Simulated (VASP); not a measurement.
**RaH2: single point with PBEsol**

RaH2:

```xyz
3
Lattice="0.0000 3.4134 3.4134 3.4134 0.0000 3.4134 3.4134 3.4134 0.0000" Properties=species:S:1:pos:R:3 pbc="T T T"
Ra    0.0000    0.0000    0.0000
H     1.7067    1.7067    1.7067
H     5.1201    5.1201    5.1201
```

```yaml
Program: VASP 6.6.1
Task: single point
Functional: PBEsol
Potentials_or_basis: VASP PAW PBE potentials, release 64 (Ra_sv, H)
Cutoff: 500 eV
k_mesh: 6 × 6 × 6
Occupations: gaussian, width 0.05 eV
Spin: no spin polarisation
Dipole_correction: no
Further_INCAR_settings: ALGO = Normal; EDIFF = 1e-06; NBANDS = 13
```

```yaml
Pressure: -3.4 GPa
Band_gap_on_the_k_mesh: 1.46 eV (least direct gap 2.01 eV)
```

Levels at points of the mesh, in eV from the valence-band top:
| k point | band 4 | band 5 | band 6 | band 7 | band 8 | band 9 |
| --- | --- | --- | --- | --- | --- | --- |
| (0.00, 0.00, 0.00) | -10.40 | -3.20 | 0.00 | 3.69 | 3.69 | 3.69 |
| (0.50, 0.00, 0.00) | -10.45 | -2.00 | -0.48 | 3.74 | 3.74 | 4.67 |
| (0.50, 0.50, 0.00) | -10.54 | -1.45 | -0.55 | 1.46 | 6.20 | 6.20 |

It took 26 s on 1 thread of Intel(R) Xeon(R) Platinum 8488C (Sapphire Rapids), on a shared host, peak memory 0.21 GiB.

Caveat: the cell stands under tension; the PAW data sets were made with another functional, which shifts forces and pressure a little; spin-orbit coupling is left out, which moves the levels of the heavy elements. A k mesh can miss the band edges.
